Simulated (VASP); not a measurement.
# GaF (Pm-3m) in VASP: further runs

Aim: see how the results for GaF move with the level of theory and the settings. Levels: r2SCAN0, PBE+D4, PBE+D3(BJ). Tasks: single point.

Program: VASP 6.6.1. These are calculated values, not measurements. Logs are shortened: lines on timing, memory, paths and dates and some standing lists are left out, and cuts for length are marked.

## Step 1: The cell of the first run

It takes space group Pm-3m (No. 221, cubic). The conventional cell has a = 3.166 Å, b = 3.166 Å, c = 3.166 Å, α = 90.00°, β = 90.00°, γ = 90.00°. Ga (site symmetry m-3m) has 8 F at 2.74 Å and 6 Ga at 3.17 Å within 3.6 Å. Within 3.6 Å of F (site symmetry m-3m) lie 8 Ga at 2.74 Å and 6 F at 3.17 Å.

## Step 2: Single point, r2SCAN0

Input file POSCAR:

```
GaF
1.0
    3.1659200000      0.0000000000      0.0000000000
    0.0000000000      3.1659200000      0.0000000000
    0.0000000000      0.0000000000      3.1659200000
Ga F
1 1
Direct
    0.0000000000      0.0000000000      0.0000000000
    0.5000000000      0.5000000000      0.5000000000
```

Input file INCAR.step1:

```
ALGO = Normal
EDIFF = 1E-5
ENCUT = 520
GGA = PE
ISIF = 2
ISMEAR = -1
LASPH = T
LCHARG = F
LREAL = F
LWAVE = T
NBANDS = 17
NELM = 100
PREC = Accurate
SIGMA = 0.05
```

Input file INCAR.step2:

```
AEXX = 0.25
ALGO = Normal
EDIFF = 1E-6
ENCUT = 520
ISIF = 2
ISMEAR = -1
ISTART = 1
LASPH = T
LCHARG = F
LHFCALC = T
LMIXTAU = T
LREAL = F
LWAVE = F
METAGGA = R2SCAN
NBANDS = 17
NELM = 100
PREC = Accurate
PRECFOCK = Normal
SIGMA = 0.05
```

Input file KPOINTS:

```
k-points
0
Gamma
  5 5 5
```

Potentials or basis: VASP PAW PBE potentials, release 64 (Ga_d, F).

On the command line:

```console
> cat potpaw_PBE.64/Ga_d/POTCAR potpaw_PBE.64/F/POTCAR > POTCAR
> cp INCAR.step1 INCAR
> mpirun -np 1 vasp_std > vasp.out
> cp INCAR.step2 INCAR
> mpirun -np 1 vasp_std > vasp.out
```

OUTCAR:

```text
AEXX = 0.25
   EDIFF = 1E-6
   ENCUT = 520
   ISIF = 2
   ISMEAR = -1
   ISTART = 1
   LASPH = T
   LHFCALC = T
   LREAL = F
   METAGGA = R2SCAN
   NELM = 100
   PREC = Accurate
   PRECFOCK = Normal

 ion  position               nearest neighbor table
   1  0.000  0.000  0.000-
   2  0.500  0.500  0.500-

  LATTYP: Found a simple cubic cell.
 ALAT       =     3.1659200000

  Lattice vectors:

 A1 = (   3.1659200000,   0.0000000000,   0.0000000000)
 A2 = (   0.0000000000,   3.1659200000,   0.0000000000)
 A3 = (   0.0000000000,   0.0000000000,   3.1659200000)

Analysis of symmetry for initial positions (statically):
=====================================================================
 Subroutine PRICEL returns:
 Original cell was already a primitive cell.

 Routine SETGRP: Setting up the symmetry group for a
 simple cubic supercell.

 Subroutine GETGRP returns: Found 48 space group operations
 (whereof 48 operations were pure point group operations)
 out of a pool of 48 trial point group operations.

The static configuration has the point symmetry O_h .

Analysis of symmetry for dynamics (positions and initial velocities):
=====================================================================
 Subroutine PRICEL returns:
 Original cell was already a primitive cell.

 Routine SETGRP: Setting up the symmetry group for a
 simple cubic supercell.

 Subroutine GETGRP returns: Found 48 space group operations
 (whereof 48 operations were pure point group operations)
 out of a pool of 48 trial point group operations.

The dynamic configuration has the point symmetry O_h .

 Subroutine INISYM returns: Found 48 space group operations
 (whereof 48 operations are pure point group operations),
 and found     1 'primitive' translations

----------------------------------------------------------------------------------------

                                     Primitive cell

  volume of cell :      31.7322

  direct lattice vectors                    reciprocal lattice vectors
     3.165920000  0.000000000  0.000000000     0.315863951  0.000000000  0.000000000
     0.000000000  3.165920000  0.000000000     0.000000000  0.315863951  0.000000000
     0.000000000  0.000000000  3.165920000     0.000000000  0.000000000  0.315863951

  length of vectors
     3.165920000  3.165920000  3.165920000     0.315863951  0.315863951  0.315863951

  position of ions in fractional coordinates (direct lattice)
     0.000000000  0.000000000  0.000000000
     0.500000000  0.500000000  0.500000000

  ion indices of the primitive-cell ions
   primitive index   ion index
                 1           1
                 2           2

----------------------------------------------------------------------------------------

 KPOINTS: k-points

Automatic generation of k-mesh.
 Grid dimensions read from file:
 generate k-points for:    5    5    5

 Generating k-lattice:

  Cartesian coordinates                     Fractional coordinates (reciprocal lattice)
     0.063172790  0.000000000  0.000000000     0.200000000  0.000000000  0.000000000
     0.000000000  0.063172790  0.000000000     0.000000000  0.200000000  0.000000000
     0.000000000  0.000000000  0.063172790     0.000000000  0.000000000  0.200000000

  Length of vectors
     0.063172790  0.063172790  0.063172790

  Shift w.r.t. Gamma in fractional coordinates (k-lattice)
     0.000000000  0.000000000  0.000000000

 Subroutine IBZKPT returns following result:
 ===========================================

 Found     10 irreducible k-points:

 Following reciprocal coordinates:
            Coordinates               Weight
  0.000000  0.000000  0.000000      1.000000
  0.200000  0.000000  0.000000      6.000000
  0.400000  0.000000  0.000000      6.000000
  0.200000  0.200000  0.000000     12.000000
  0.400000  0.200000  0.000000     24.000000
  0.400000  0.400000  0.000000     12.000000
  0.200000  0.200000  0.200000      8.000000
  0.400000  0.200000  0.200000     24.000000
  0.400000  0.400000  0.200000     24.000000
  0.400000  0.400000  0.400000      8.000000
   k-points           NKPTS =     10   k-points in BZ     NKDIM =    125   number of bands    NBANDS=     17
   number of dos      NEDOS =    301   number of ions     NIONS =      2
   total plane-waves  NPLWV =  13824
   dimension x,y,z NGX =    24 NGY =   24 NGZ =   24
   dimension x,y,z NGXF=    48 NGYF=   48 NGZF=   48
   ions per type =               1   1
   NGX,Y,Z   is equivalent  to a cutoff of  12.60, 12.60, 12.60 a.u.
   NGXF,Y,Z  is equivalent  to a cutoff of  25.21, 25.21, 25.21 a.u.
 SYSTEM =  unknown system
   PREC   = accura    normal or accurate (medium, high low for compatibility)
   ISTART =      1    job   : 0-new  1-cont  2-samecut
   ICHARG =      0    charge: 1-file 2-atom 10-const
   ISPIN  =      1    spin polarized calculation?
   LNONCOLLINEAR =      F non collinear calculations
   LSORBIT =      F    spin-orbit coupling
   LASPH  =      T    aspherical Exc in radial PAW
   ENCUT  =  520.0 eV  38.22 Ry    6.18 a.u.   5.89  5.89  5.89*2*pi/ulx,y,z
   NELM   =    100;   NELMIN=  2; NELMDL=  0     # of ELM steps
   EDIFF  = 0.1E-05   stopping-criterion for ELM
   LREAL  =      F    real-space projection
   EDIFFG = 0.1E-04   stopping-criterion for IOM
   NSW    =      0    number of steps for IOM
   IBRION =     -1    ionic relax: 0-MD 1-quasi-New 2-CG
   NFREE  =      0    steps in history (QN), initial steepest desc. (CG)
   ISIF   =      2    stress and relaxation
   ISYM   =      3    0-nonsym 1-usesym 2-fastsym
   POTIM  = 0.5000    time-step for ionic-motion
   TEBEG  =    0.0;   TEEND  =   0.0 temperature during run
   PSTRESS=    0.0 pullay stress
   NELECT =      20.0000    total number of electrons
   NUPDOWN=      -1.0000    fix difference up-down
   EMIN   =  10.00;   EMAX   =-10.00  energy-range for DOS
   EFERMI =   0.00;   METHOD = LEGACY
   ISMEAR =    -1;   SIGMA  =   0.05  broadening in eV -4-tet -1-fermi 0-gaus
   EFERMI_NEDOS =   21; number of points for ismear=-14 and -15
   IALGO  =     38    algorithm
   IMIX   =      1    mixing-type and parameters
     AMIX     =   0.40;   BMIX     =  1.00
     AMIX_MAG =   1.60;   BMIX_MAG =  1.00
  volume/ion in A,a.u.               =      15.87       107.07
  Fermi-wavevector in a.u.,A,eV,Ry     =   1.403627  2.652469 26.805754  1.970167
  Thomas-Fermi vector in A             =   2.526269
   LORBIT       =      0    0 simple, 1 ext, 2 COOP (PROOUT), +10 PAW based schemes
   METAGGA = R2SCAN    functional components
   LHFCALC =     T    Hartree Fock is set to
   PRECFOCK=normal    Normal, Fast or Accurate (Low or Medium for compatibility)
   ENCUT4O =  -1.0   cutoff for four orbital integrals eV
   NKREDX  =     1    reduce k-point grid by
   NKREDY  =     1    reduce k-point grid by
   NKREDZ  =     1    reduce k-point grid by
   AEXX    =    0.2500 exact exchange contribution
   HFSCREEN=    0.0000 screening length (either q_TF or 0.3 A-1)
   HFSCREENC=   0.0000 screening length for correlation (either q_TF or 0.3 A-1)
   ENCUTFOCK=  -1.0 apply spherical cutoff to Coloumb kernel
   IVDW    =     0    specifies the selected vdW correction
   LEPSILON=     F    determine dielectric tensor
   LRPA    =     F    only Hartree local field effects (RPA)
 non-spin polarized calculation
  energy-cutoff  :      520.00
  volume of cell :       31.73
 maximum number of plane-waves:       867
 NGX is ok and might be reduce to    24
  NGX = 18; NGY = 18; NGZ = 18

 number of electron      19.9999980 magnetization

 Free energy of the ion-electron system (eV)
  ---------------------------------------------------
  ext. energy  EPLUGINS =         0.00000000
  ---------------------------------------------------
  free energy    TOTEN  =       -17.42974768 eV

  energy without entropy =      -17.42974768  energy(sigma->0) =      -17.42974768

 E-fermi :   1.8966     XC(G=0):  -8.3309

 val. band max:        0.6821040176   @ k =   0.4000   0.4000   0.4000
 cond. band min:       4.4487795894   @ k =   0.4000   0.0000   0.0000
 fundamental gap:      3.7666755718
 Fermi energy:         1.8966442879

 k-point     1 :       0.0000    0.0000    0.0000
  band No.  band energies     occupation
      1     -24.1772      2.00000
      2     -15.6777      2.00000
      3     -15.6777      2.00000
      4     -15.5269      2.00000
      5     -15.5269      2.00000
      6     -15.5269      2.00000
[... 9 lines left out ...]
     16      21.2004      0.00000
     17      27.2138      0.00000

 k-point     2 :       0.2000    0.0000    0.0000
  band No.  band energies     occupation
      1     -24.1276      2.00000
      2     -15.6749      2.00000
      3     -15.6374      2.00000
      4     -15.5426      2.00000
      5     -15.5426      2.00000
      6     -15.5257      2.00000
[... 9 lines left out ...]
     16      23.0633      0.00000
     17      23.2983      0.00000

 k-point     3 :       0.4000    0.0000    0.0000
  band No.  band energies     occupation
      1     -24.0453      2.00000
      2     -15.6703      2.00000
      3     -15.5739      2.00000
      4     -15.5677      2.00000
      5     -15.5677      2.00000
      6     -15.5237      2.00000
[... 9 lines left out ...]
     16      20.0970      0.00000
     17      22.1917      0.00000

 k-point     4 :       0.2000    0.2000    0.0000
  band No.  band energies     occupation
      1     -24.0823      2.00000
      2     -15.6542      2.00000
      3     -15.6133      2.00000
      4     -15.5548      2.00000
      5     -15.5422      2.00000
      6     -15.5388      2.00000
[... 9 lines left out ...]
     16      19.6887      0.00000
     17      23.0478      0.00000

 k-point     5 :       0.4000    0.2000    0.0000
  band No.  band energies     occupation
      1     -24.0080      2.00000
      2     -15.6438      2.00000
      3     -15.5744      2.00000
      4     -15.5644      2.00000
      5     -15.5524      2.00000
      6     -15.5372      2.00000
[... 9 lines left out ...]
     16      21.6144      0.00000
     17      22.0607      0.00000

 k-point     6 :       0.4000    0.4000    0.0000
  band No.  band energies     occupation
      1     -23.9468      2.00000
      2     -15.6194      2.00000
      3     -15.5847      2.00000
      4     -15.5595      2.00000
      5     -15.5583      2.00000
      6     -15.5001      2.00000
[... 9 lines left out ...]
     16      20.7664      0.00000
     17      21.5625      0.00000

 k-point     7 :       0.2000    0.2000    0.2000
  band No.  band energies     occupation
      1     -24.0402      2.00000
      2     -15.6110      2.00000
      3     -15.6110      2.00000
      4     -15.5566      2.00000
      5     -15.5566      2.00000
      6     -15.5491      2.00000
[... 9 lines left out ...]
     16      21.1321      0.00000
     17      21.1321      0.00000

 k-point     8 :       0.4000    0.2000    0.2000
  band No.  band energies     occupation
      1     -23.9714      2.00000
      2     -15.6068      2.00000
      3     -15.5855      2.00000
      4     -15.5673      2.00000
      5     -15.5540      2.00000
      6     -15.5405      2.00000
[... 9 lines left out ...]
     16      20.8946      0.00000
     17      21.9069      0.00000

 k-point     9 :       0.4000    0.4000    0.2000
  band No.  band energies     occupation
      1     -23.9108      2.00000
      2     -15.5987      2.00000
      3     -15.5807      2.00000
      4     -15.5753      2.00000
      5     -15.5719      2.00000
      6     -15.4988      2.00000
[... 9 lines left out ...]
     16      18.2458      0.00000
     17      24.0588      0.00000

 k-point    10 :       0.4000    0.4000    0.4000
  band No.  band energies     occupation
      1     -23.8518      2.00000
      2     -15.6162      2.00000
      3     -15.6162      2.00000
      4     -15.6049      2.00000
      5     -15.4969      2.00000
      6     -15.4969      2.00000
[... 9 lines left out ...]
     16      16.3246      0.00000
     17      26.0797      0.00000

------------------------ aborting loop because EDIFF is reached ----------------------------------------

  FORCE on cell =-STRESS in cart. coord.  units (eV):
  Direction    XX          YY          ZZ          XY          YZ          ZX
  --------------------------------------------------------------------------------------
  -------------------------------------------------------------------------------------
  Total       -0.3597558     -0.3597558     -0.3597558     -0.0000000     -0.0000000      0.0000000
  in kB      -18.1642951    -18.1642951    -18.1642951     -0.0000000     -0.0000000      0.0000000
  external PRESSURE =     -18.1642951 kB  Pullay stress =       0.0000000 kB

 VOLUME and BASIS-vectors are now :
 -----------------------------------------------------------------------------
  energy-cutoff  :      520.00
  volume of cell :       31.73
      direct lattice vectors                 reciprocal lattice vectors
     3.165920000  0.000000000  0.000000000     0.315863951  0.000000000  0.000000000
     0.000000000  3.165920000  0.000000000     0.000000000  0.315863951  0.000000000
     0.000000000  0.000000000  3.165920000     0.000000000  0.000000000  0.315863951

 POSITION                                       TOTAL-FORCE (eV/Angst)
 -----------------------------------------------------------------------------------
      0.00000      0.00000      0.00000         0.000000      0.000000      0.000000
      1.58296      1.58296      1.58296         0.000000      0.000000      0.000000
 -----------------------------------------------------------------------------------
    total drift:                               -0.000000     -0.000000      0.000000

  FREE ENERGIE OF THE ION-ELECTRON SYSTEM (eV)
  ---------------------------------------------------
  free  energy   TOTEN  =       -17.4297476759 eV

  energy  without entropy=      -17.4297476759  energy(sigma->0) =      -17.42974768
```

Run time: 9.4 min. Hardware: 1 thread of Intel Xeon Platinum 8259CL at 2.50GHz (Skylake/Cascade Lake), shared host; peak memory 0.15 GiB.

Results:

- Free energy: -17.4297 eV
- Pressure: -1.8 GPa
- Band gap on the k mesh: 3.77 eV, indirect (least direct gap 4.69 eV)

Caveat: the PAW data sets were made with another functional, which shifts forces and pressure a little. A k mesh can miss the band edges.

(Continued in part 2 of 2.)
